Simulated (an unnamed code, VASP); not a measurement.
# NbC: VASP beside the unnamed code

```
Nb C
1.0
     0.00000    2.23455    2.23455
     2.23455    0.00000    2.23455
     2.23455    2.23455    0.00000
Nb C
1 1
Direct
  0.00000 0.00000 0.00000
  0.50000 0.50000 0.50000
```

Alike in both runs: functional BLYP; k mesh 10 × 10 × 10; occupations fermi-dirac, width 0.05 eV; no spin polarisation.

```csv
,VASP,unnamed code
version,VASP 6.6.1,unnamed code
potentials or method,"VASP PAW PBE potentials, release 64 (Nb_sv, C), cutoff 600 eV","all-electron LAPW, scalar-relativistic"
task,single point,band structure
```

```csv
,VASP,unnamed code,unnamed code less VASP
gap on the k mesh at the Fermi level (eV),none,none,-
pressure (GPa),13.9,13.9,0.00
```

VASP's potentials were made for PBE, not for BLYP. A gap of «none» marks a metal or a gap that the smearing closes. The unnamed code ran all-electron here, and VASP with PAW potentials.

Run times:

- unnamed code: 14 s of wall time on 1 thread of an Arm Neoverse V1, started by `dft run input.yaml --threads 1 --pin off --max-ram 3072MiB --backend cpu --events-out ev --progress --plain --runs-dir out`.

Each run was timed once on a host shared with other jobs, which can slow it. A run may also have computed things that aren't shown. The unnamed code was a development build.
